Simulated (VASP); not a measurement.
# Rh (Fm-3m) in VASP: notebook

Runs on Rh. Level: PBE. Tasks: single point, relaxation of cell and atoms.

Everything below comes from runs of VASP 6.6.1. Logs are shortened: lines on timing, memory, paths and dates and some standing lists are left out, and cuts for length are marked.

### 1 The cell of the first run

The structure is cubic, space group Fm-3m (No. 225). Conventional cell: a = 3.830 Å, b = 3.830 Å, c = 3.830 Å, α = 90.00°, β = 90.00°, γ = 90.00°. Within 3.6 Å of Rh (site symmetry m-3m) lie 12 Rh at 2.71 Å.

### 2 Single point, PBE (atoms taken out, then relaxed in part)

File INCAR:

```
SYSTEM = Rh
PREC = Accurate
ENCUT = 500
EDIFF = 1E-6
ISMEAR = 0
SIGMA = 0.1
LREAL = .FALSE.
LASPH = .TRUE.
NELM = 120
ALGO = Normal
ISIF = 2
LWAVE = .FALSE.
LCHARG = .TRUE.
GGA = PE
LELF = .TRUE.
LVHAR = .TRUE.
NBANDS = 14
GGA_COMPAT = .FALSE.
```

File KPOINTS:

```
regular mesh
0
G
  16 16 16
  0 0 0
```

File POSCAR:

```
Rh
1.0
    0.0000000000      1.9151786078      1.9151786078
    1.9151786078      0.0000000000      1.9151786078
    1.9151786078      1.9151786078      0.0000000000
Rh
1
Direct
    0.0000000000      0.0000000000      0.0000000000
```

Potentials or basis: VASP PAW PBE potentials, release 64 (Rh_pv).

On the command line:

```sh
cat potpaw_PBE.64/Rh_pv/POTCAR > POTCAR
mpirun -np 1 vasp_std > vasp.out
```

OUTCAR:

```text
SYSTEM = Rh
   PREC = Accurate
   ENCUT = 500
   EDIFF = 1E-6
   ISMEAR = 0
   LREAL = .FALSE.
   LASPH = .TRUE.
   NELM = 120
   ISIF = 2
   GGA = PE

 ion  position               nearest neighbor table
   1  0.000  0.000  0.000-

  LATTYP: Found a face centered cubic cell.
 ALAT       =     3.8303572156

  Lattice vectors:

 A1 = (   0.0000000000,   1.9151786078,   1.9151786078)
 A2 = (   1.9151786078,   0.0000000000,   1.9151786078)
 A3 = (   1.9151786078,   1.9151786078,   0.0000000000)

Analysis of symmetry for initial positions (statically):
=====================================================================
 Subroutine PRICEL returns:
 Original cell was already a primitive cell.

 Routine SETGRP: Setting up the symmetry group for a
 face centered cubic supercell.

 Subroutine GETGRP returns: Found 48 space group operations
 (whereof 48 operations were pure point group operations)
 out of a pool of 48 trial point group operations.

The static configuration has the point symmetry O_h .

Analysis of symmetry for dynamics (positions and initial velocities):
=====================================================================
 Subroutine PRICEL returns:
 Original cell was already a primitive cell.

 Routine SETGRP: Setting up the symmetry group for a
 face centered cubic supercell.

 Subroutine GETGRP returns: Found 48 space group operations
 (whereof 48 operations were pure point group operations)
 out of a pool of 48 trial point group operations.

The dynamic configuration has the point symmetry O_h .

 Subroutine INISYM returns: Found 48 space group operations
 (whereof 48 operations are pure point group operations),
 and found     1 'primitive' translations

----------------------------------------------------------------------------------------

                                     Primitive cell

  volume of cell :      14.0494

  direct lattice vectors                    reciprocal lattice vectors
     0.000000000  1.915178608  1.915178608    -0.261072256  0.261072256  0.261072256
     1.915178608  0.000000000  1.915178608     0.261072256 -0.261072256  0.261072256
     1.915178608  1.915178608  0.000000000     0.261072256  0.261072256 -0.261072256

  length of vectors
     2.708471562  2.708471562  2.708471562     0.452190412  0.452190412  0.452190412

  position of ions in fractional coordinates (direct lattice)
     0.000000000  0.000000000  0.000000000

  ion indices of the primitive-cell ions
[... 75 lines left out ...]
   LREAL  =      F    real-space projection
[... 7 lines left out ...]
   TEBEG  =    0.0;   TEEND  =   0.0 temperature during run
   PSTRESS=    0.0 pullay stress
   NELECT =      15.0000    total number of electrons
   NUPDOWN=      -1.0000    fix difference up-down
   EMIN   =  10.00;   EMAX   =-10.00  energy-range for DOS
   EFERMI =   0.00;   METHOD = LEGACY
   ISMEAR =     0;   SIGMA  =   0.10  broadening in eV -4-tet -1-fermi 0-gaus
   EFERMI_NEDOS =   21; number of points for ismear=-14 and -15
   IALGO  =     38    algorithm
   IMIX   =      4    mixing-type and parameters
     AMIX     =   0.40;   BMIX     =  1.00
     AMIX_MAG =   1.60;   BMIX_MAG =  1.00
  volume/ion in A,a.u.               =      14.05        94.81
  Fermi-wavevector in a.u.,A,eV,Ry     =   1.673218  3.161924 38.091685  2.799660
  Thomas-Fermi vector in A             =   2.758228
   LORBIT       =      0    0 simple, 1 ext, 2 COOP (PROOUT), +10 PAW based schemes
   GGA     = PE    functional components
   LHFCALC =     F    Hartree Fock is set to
   AEXX    =    0.0000 exact exchange contribution
   IVDW    =     0    specifies the selected vdW correction
   LEPSILON=     F    determine dielectric tensor
   LRPA    =     F    only Hartree local field effects (RPA)
 non-spin polarized calculation
 Gauss-broadening in eV      SIGMA  =   0.10
  energy-cutoff  :      500.00
  volume of cell :       14.05
 maximum number of plane-waves:       368
   NGX =  9   NGY =  9   NGZ =  9

 number of electron      15.0000003 magnetization

 Free energy of the ion-electron system (eV)
  ---------------------------------------------------
  ext. energy  EPLUGINS =         0.00000000
  ---------------------------------------------------
  free energy    TOTEN  =        -7.26154630 eV

  energy without entropy =       -7.25379580  energy(sigma->0) =       -7.25767105

 E-fermi :  11.5002     XC(G=0): -13.8920

 val. band max:       11.4985820079   @ k =  -0.3750   0.2500   0.0000
 cond. band min:      11.5030023283   @ k =  -0.3750   0.0625   0.0000
 fundamental gap:      0.0044203203
 Fermi energy:        11.5002076036

 k-point     1 :       0.0000    0.0000    0.0000
  band No.  band energies     occupation
      1     -34.8286      2.00000
      2     -34.8286      2.00000
      3     -34.8286      2.00000
      4       3.7111      2.00000
      5       8.5366      2.00000
      6       8.5366      2.00000
      7       8.5366      2.00000
      8      10.5524      2.00000
      9      10.5524      2.00000
     10      27.5197      0.00000
     11      32.1107      0.00000
     12      32.8586      0.00000
     13      32.8586      0.00000
     14      32.8586      0.00000
[... 377 lines left out ...]
      1     -34.8927      2.00000
      2     -34.8481      2.00000
      3     -34.8337      2.00000
      4       4.1151      2.00000
      5       8.3442      2.00000
      6       8.6781      2.00000
      7       8.7239      2.00000
      8      10.3733      2.00000
      9      10.5774      2.00000
     10      28.0753      0.00000
     11      31.1709      0.00000
     12      32.1126      0.00000
     13      32.8829      0.00000
     14      33.6933      0.00000

 [... further k-points ...]

------------------------ aborting loop because EDIFF is reached ----------------------------------------

  FORCE on cell =-STRESS in cart. coord.  units (eV):
  Direction    XX          YY          ZZ          XY          YZ          ZX
  --------------------------------------------------------------------------------------
  -------------------------------------------------------------------------------------
  Total        0.0068442      0.0068442      0.0068442      0.0000000      0.0000000      0.0000000
  in kB        0.7805045      0.7805045      0.7805045      0.0000000      0.0000000      0.0000000
  external PRESSURE =       0.7805045 kB  Pullay stress =       0.0000000 kB

 VOLUME and BASIS-vectors are now :
 -----------------------------------------------------------------------------
  energy-cutoff  :      500.00
  volume of cell :       14.05
      direct lattice vectors                 reciprocal lattice vectors
     0.000000000  1.915178608  1.915178608    -0.261072256  0.261072256  0.261072256
     1.915178608  0.000000000  1.915178608     0.261072256 -0.261072256  0.261072256
     1.915178608  1.915178608  0.000000000     0.261072256  0.261072256 -0.261072256

 POSITION                                       TOTAL-FORCE (eV/Angst)
 -----------------------------------------------------------------------------------
      0.00000      0.00000      0.00000         0.000000     -0.000000      0.000000
 -----------------------------------------------------------------------------------
    total drift:                               -0.000000     -0.000000     -0.000000

  FREE ENERGIE OF THE ION-ELECTRON SYSTEM (eV)
  ---------------------------------------------------
  free  energy   TOTEN  =        -7.2615462960 eV

  energy  without entropy=       -7.2537958039  energy(sigma->0) =       -7.25767105
```

stdout:

```text
POSCAR found type information on POSCAR Rh
 POSCAR found :  1 types and       1 ions
 scaLAPACK will be used
 LDA part: xc-table for (Slater+PW92), standard interpolation
 POSCAR, INCAR and KPOINTS ok, starting setup
 FFT: planning ... GRIDC
 FFT: planning ... GRID_SOFT
 FFT: planning ... GRID
 WAVECAR not read
 entering main loop
```

Run time: 19 s. Hardware: 1 thread of AMD EPYC 7R43 (Zen 3), shared host; peak memory 0.11 GiB.

Results:

```yaml
Free_energy: -7.2615 eV
Pressure: 0.1 GPa
Band_gap_on_the_k_mesh: zero (an odd number of electrons rules out a gap without spin polarisation)
```

Caveat: the cell differs from its parent crystal (atoms taken out, then relaxed in part).

### 3 Relaxation of cell and atoms, PBE (atoms taken out)

File INCAR:

```
  ALGO = Normal
  EDIFF = 1E-7
  EDIFFG = -0.025
  ENCUT = 500
  GGA = PE
  GGA_COMPAT = False
  IBRION = 2
  ISIF = 3
  ISMEAR = 0
  LASPH = True
  LCHARG = False
  LREAL = False
  LWAVE = False
  NELM = 120
  NELMIN = 4
  NSW = 90
  PREC = Accurate
  SIGMA = 0.1
```

File KPOINTS:

```
k-points
0
Gamma
  16 16 16
```

File POSCAR:

```
Rh
1.0
    0.0000000000      1.9169649706      1.9169649706
    1.9169649706      0.0000000000      1.9169649706
    1.9169649706      1.9169649706      0.0000000000
Rh
1
Direct
    0.0000000000      0.0000000000      0.0000000000
```

Potentials or basis: VASP PAW PBE potentials, release 64 (Rh_pv).

On the command line:

```sh
cat potpaw_PBE.64/Rh_pv/POTCAR > POTCAR
mpirun -np 1 vasp_std > vasp.out
```

OUTCAR:

```text
EDIFF = 1E-7
   EDIFFG = -0.025
   ENCUT = 500
   GGA = PE
   IBRION = 2
   ISIF = 3
   ISMEAR = 0
   LASPH = True
   LREAL = False
   NELM = 120
   NELMIN = 4
   NSW = 90
   PREC = Accurate

 ion  position               nearest neighbor table
   1  0.000  0.000  0.000-

  LATTYP: Found a face centered cubic cell.
 ALAT       =     3.8339299412

  Lattice vectors:

 A1 = (   0.0000000000,   1.9169649706,   1.9169649706)
 A2 = (   1.9169649706,   0.0000000000,   1.9169649706)
 A3 = (   1.9169649706,   1.9169649706,   0.0000000000)

Analysis of symmetry for initial positions (statically):
=====================================================================
 Subroutine PRICEL returns:
 Original cell was already a primitive cell.

 Routine SETGRP: Setting up the symmetry group for a
 face centered cubic supercell.

 Subroutine GETGRP returns: Found 48 space group operations
 (whereof 48 operations were pure point group operations)
 out of a pool of 48 trial point group operations.

The static configuration has the point symmetry O_h .

Analysis of symmetry for dynamics (positions and initial velocities):
=====================================================================
 Subroutine PRICEL returns:
 Original cell was already a primitive cell.

 Routine SETGRP: Setting up the symmetry group for a
 face centered cubic supercell.

 Subroutine GETGRP returns: Found 48 space group operations
 (whereof 48 operations were pure point group operations)
 out of a pool of 48 trial point group operations.

The dynamic configuration has the point symmetry O_h .

 Subroutine INISYM returns: Found 48 space group operations
 (whereof 48 operations are pure point group operations),
 and found     1 'primitive' translations

----------------------------------------------------------------------------------------

                                     Primitive cell

  volume of cell :      14.0888

  direct lattice vectors                    reciprocal lattice vectors
     0.000000000  1.916964971  1.916964971    -0.260828971  0.260828971  0.260828971
     1.916964971  0.000000000  1.916964971     0.260828971 -0.260828971  0.260828971
     1.916964971  1.916964971  0.000000000     0.260828971  0.260828971 -0.260828971

  length of vectors
     2.710997860  2.710997860  2.710997860     0.451769029  0.451769029  0.451769029

  position of ions in fractional coordinates (direct lattice)
     0.000000000  0.000000000  0.000000000

  ion indices of the primitive-cell ions
   primitive index   ion index
                 1           1

----------------------------------------------------------------------------------------

 KPOINTS: k-points

Automatic generation of k-mesh.
 Grid dimensions read from file:
 generate k-points for:   16   16   16

 Generating k-lattice:

  Cartesian coordinates                     Fractional coordinates (reciprocal lattice)
    -0.016301811  0.016301811  0.016301811     0.062500000  0.000000000  0.000000000
     0.016301811 -0.016301811  0.016301811     0.000000000  0.062500000  0.000000000
     0.016301811  0.016301811 -0.016301811     0.000000000  0.000000000  0.062500000

  Length of vectors
     0.028235564  0.028235564  0.028235564

  Shift w.r.t. Gamma in fractional coordinates (k-lattice)
[... 44 lines left out ...]
   ISTART =      0    job   : 0-new  1-cont  2-samecut
   ICHARG =      2    charge: 1-file 2-atom 10-const
   ISPIN  =      1    spin polarized calculation?
   LNONCOLLINEAR =      F non collinear calculations
   LSORBIT =      F    spin-orbit coupling
   LASPH  =      T    aspherical Exc in radial PAW
   ENCUT  =  500.0 eV  36.75 Ry    6.06 a.u.   4.94  4.94  4.94*2*pi/ulx,y,z
   NELM   =    120;   NELMIN=  4; NELMDL= -5     # of ELM steps
   EDIFF  = 0.1E-06   stopping-criterion for ELM
   LREAL  =      F    real-space projection
   EDIFFG = -.3E-01   stopping-criterion for IOM
   NSW    =     90    number of steps for IOM
   IBRION =      2    ionic relax: 0-MD 1-quasi-New 2-CG
   NFREE  =      1    steps in history (QN), initial steepest desc. (CG)
   ISIF   =      3    stress and relaxation
   ISYM   =      2    0-nonsym 1-usesym 2-fastsym
   POTIM  = 0.5000    time-step for ionic-motion
   TEBEG  =    0.0;   TEEND  =   0.0 temperature during run
   PSTRESS=    0.0 pullay stress
   NELECT =      15.0000    total number of electrons
   NUPDOWN=      -1.0000    fix difference up-down
   EMIN   =  10.00;   EMAX   =-10.00  energy-range for DOS
   EFERMI =   0.00;   METHOD = LEGACY
   ISMEAR =     0;   SIGMA  =   0.10  broadening in eV -4-tet -1-fermi 0-gaus
   EFERMI_NEDOS =   21; number of points for ismear=-14 and -15
   IALGO  =     38    algorithm
   IMIX   =      4    mixing-type and parameters
     AMIX     =   0.40;   BMIX     =  1.00
     AMIX_MAG =   1.60;   BMIX_MAG =  1.00
  volume/ion in A,a.u.               =      14.09        95.08
  Fermi-wavevector in a.u.,A,eV,Ry     =   1.671659  3.158978 38.020725  2.794444
  Thomas-Fermi vector in A             =   2.756943
   LORBIT       =      0    0 simple, 1 ext, 2 COOP (PROOUT), +10 PAW based schemes
   GGA     = PE    functional components
   LHFCALC =     F    Hartree Fock is set to
   AEXX    =    0.0000 exact exchange contribution
   IVDW    =     0    specifies the selected vdW correction
   LEPSILON=     F    determine dielectric tensor
   LRPA    =     F    only Hartree local field effects (RPA)
 conjugate gradient relaxation of ions
 non-spin polarized calculation
 Gauss-broadening in eV      SIGMA  =   0.10
  energy-cutoff  :      500.00
  volume of cell :       14.09
 maximum number of plane-waves:       368
   NGX =  9   NGY =  9   NGZ =  9

--------------------------------------- Ionic step        1  -------------------------------------------

 number of electron      15.0000002 magnetization

 Free energy of the ion-electron system (eV)
  ---------------------------------------------------
  ext. energy  EPLUGINS =         0.00000000
  ---------------------------------------------------
  free energy    TOTEN  =        -7.26149358 eV

  energy without entropy =       -7.25370904  energy(sigma->0) =       -7.25760131

------------------------ aborting loop because EDIFF is reached ----------------------------------------

  FORCE on cell =-STRESS in cart. coord.  units (eV):
  Direction    XX          YY          ZZ          XY          YZ          ZX
  --------------------------------------------------------------------------------------
  -------------------------------------------------------------------------------------
  Total       -0.0548618     -0.0548618     -0.0548618      0.0000000     -0.0000000     -0.0000000
  in kB       -6.2389004     -6.2389004     -6.2389004      0.0000000     -0.0000000     -0.0000000
  external PRESSURE =      -6.2389004 kB  Pullay stress =       0.0000000 kB
[... 57 lines left out ...]
--------------------------------------- Ionic step        3  -------------------------------------------

 number of electron      15.0000003 magnetization

 Free energy of the ion-electron system (eV)
  ---------------------------------------------------
  ext. energy  EPLUGINS =         0.00000000
  ---------------------------------------------------
  free energy    TOTEN  =        -7.26156334 eV

  energy without entropy =       -7.25380927  energy(sigma->0) =       -7.25768631

 E-fermi :  11.4950     XC(G=0): -13.8902

 val. band max:       11.4933333723   @ k =  -0.3750   0.2500   0.0000
 cond. band min:      11.4977498367   @ k =  -0.3750   0.0625   0.0000
 fundamental gap:      0.0044164644
 Fermi energy:        11.4949623070

 k-point     1 :       0.0000    0.0000    0.0000
  band No.  band energies     occupation
      1     -34.8335      2.00000
      2     -34.8335      2.00000
      3     -34.8335      2.00000
      4       3.7080      2.00000
      5       8.5328      2.00000
      6       8.5328      2.00000
      7       8.5328      2.00000
      8      10.5476      2.00000
      9      10.5476      2.00000
     10      27.5147      0.00000
     11      32.1060      0.00000
[... 309 lines left out ...]
 k-point    24 :      -0.0625    0.0625    0.0000
  band No.  band energies     occupation
      1     -34.8975      2.00000
      2     -34.8529      2.00000
      3     -34.8385      2.00000
      4       4.1119      2.00000
      5       8.3404      2.00000
      6       8.6742      2.00000
      7       8.7199      2.00000
      8      10.3686      2.00000
      9      10.5725      2.00000
     10      28.0699      0.00000
     11      31.1643      0.00000

 [... further k-points ...]

------------------------ aborting loop because EDIFF is reached ----------------------------------------

  FORCE on cell =-STRESS in cart. coord.  units (eV):
  Direction    XX          YY          ZZ          XY          YZ          ZX
  --------------------------------------------------------------------------------------
  -------------------------------------------------------------------------------------
  Total        0.0010504      0.0010504      0.0010504      0.0000000      0.0000000     -0.0000000
  in kB        0.1197571      0.1197571      0.1197571      0.0000000      0.0000000     -0.0000000
  external PRESSURE =       0.1197571 kB  Pullay stress =       0.0000000 kB
[... 16 lines left out ...]
  FREE ENERGIE OF THE ION-ELECTRON SYSTEM (eV)
  ---------------------------------------------------
  free  energy   TOTEN  =        -7.2615633419 eV

  energy  without entropy=       -7.2538092739  energy(sigma->0) =       -7.25768631

 reached required accuracy - stopping structural energy minimisation
```

OSZICAR:

```text
N       E                     dE             d eps       ncg     rms          rms(c)
DAV:   1     0.113390130134E+03    0.11339E+03   -0.91882E+03  3201   0.141E+03
DAV:   2    -0.627440732081E+01   -0.11966E+03   -0.11467E+03  3274   0.385E+02
[... 20 lines left out ...]
DAV:   1    -0.727076142814E+01   -0.95347E-02   -0.13536E-01  3334   0.611E+00    0.664E-01
DAV:   2    -0.726161465092E+01    0.91468E-02   -0.22653E-02  3301   0.228E+00    0.121E-01
DAV:   3    -0.726155273615E+01    0.61915E-04   -0.25120E-04  3412   0.212E-01    0.699E-02
DAV:   4    -0.726156215471E+01   -0.94186E-05   -0.69802E-05  3412   0.117E-01    0.535E-03
DAV:   5    -0.726156263217E+01   -0.47746E-06   -0.18211E-06  3577   0.207E-02    0.296E-03
DAV:   6    -0.726156337836E+01   -0.74620E-06   -0.93327E-08  2482   0.438E-03    0.272E-04
DAV:   7    -0.726156334192E+01    0.36439E-07   -0.40453E-09  1652   0.978E-04
   3 F= -.72615633E+01 E0= -.72576863E+01  d E =-.697668E-04
```

It took 35 s on 1 thread of AMD EPYC 7R43 (Zen 3), shared host; peak memory 0.11 GiB.

What came out:

```
Free energy                           : -7.2616 eV
Relaxed volume                        : 14.05 Å³/atom
Relaxed cell                          : a = 2.709 Å, b = 2.709 Å, c = 2.709 Å, α = 60.00°, β = 60.00°, γ = 60.00°
Space group after relaxing (to 0.1 Å) : Fm-3m (No. 225)
Energy gained by relaxing             : 0.1 meV/atom
Ionic steps                           : 3
Pressure after relaxing               : 0.0 GPa
Band gap on the k mesh                : zero (an odd number of electrons rules out a gap without spin polarisation)
```

Final structure:
```
Rh
1.0
     0.00000    1.91536    1.91536
     1.91536    0.00000    1.91536
     1.91536    1.91536    0.00000
Rh
1
Direct
  0.00000 0.00000 0.00000
```

Levels at points of the mesh, in eV from the Fermi level:
```csv
k point,band 3,band 4,band 5,band 6,band 7,band 8,band 9,band 10,band 11
"(0.00, 0.00, 0.00)",-46.33,-7.79,-2.96,-2.96,-2.96,-0.95,-0.95,16.02,20.61
"(0.50, 0.00, 0.00)",-46.42,-5.92,-3.04,-3.04,0.56,0.56,0.77,8.43,15.52
"(0.50, 0.50, 0.00)",-46.58,-6.10,-5.74,0.53,0.96,0.96,3.25,12.01,13.21
```

Caveat: the cell differs from its parent crystal (atoms taken out).
